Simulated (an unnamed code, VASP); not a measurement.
# One calculation of MgI2, two programs

```
Mg I
1.0
     2.07868    1.20013    6.89235
    -2.07868    1.20013    6.89235
     0.00000   -2.40025    6.89235
Mg I
1 2
Direct
  0.00000 0.00000 0.00000
  0.25269 0.25269 0.25269
  0.74731 0.74731 0.74731
```

Alike in both runs: task single point; functional HSE06; k mesh 4 × 4 × 4; no spin polarisation.

|  | VASP | unnamed code |
| --- | --- | --- |
| version | VASP 6.6.1 | unnamed code |
| potentials or method | VASP PAW PBE potentials, release 64 (Mg, I) | plane waves, PAW |
| plane-wave cutoff (eV) | 520 | 420 |
| occupations | gaussian, width 0.01 eV | fixed |
| valence electrons in the cell | 16 | 44 |

VASP gave:

```
gap on the k mesh at the Fermi level (eV) : 4.17
pressure (GPa)                            : 0.4
rms of the force components (eV/Å)        : 0.063
```

Question: Estimate the unnamed code's values.

Answer: gap on the k mesh at the Fermi level (eV): 4.20; pressure (GPa): 0.5; rms of the force components (eV/Å): 0.054.

Atom by atom the forces differ by 0.009 eV/Å (rms over components). VASP's potentials hold 16 valence electrons a cell and the unnamed code's 44, so a difference there can come from the potentials and not from the codes. The unnamed code's warnings: stress exchange threshold loose, stress scf threshold loose.

The k mesh is coarse, so the values compare programs but aren't converged. Spin-orbit coupling is off throughout.

Time and hardware:

|  | VASP | unnamed code |
| --- | --- | --- |
| wall time | not given | 17 s |
| run on | 1 core | 4 threads |
| processor | Intel Xeon Platinum 8488C (Sapphire Rapids) | Arm Neoverse V2 |
| launch command | `mpirun -np 1 vasp_std > vasp.out` | `dft run input.yaml --threads 4 --pin off --max-ram 3686MiB --backend cpu --events-out ev --progress --plain --runs-dir out` |

Each time is that of a single run on a shared host, so it is rough. A run may also have computed things that aren't shown. The unnamed code was a development build.
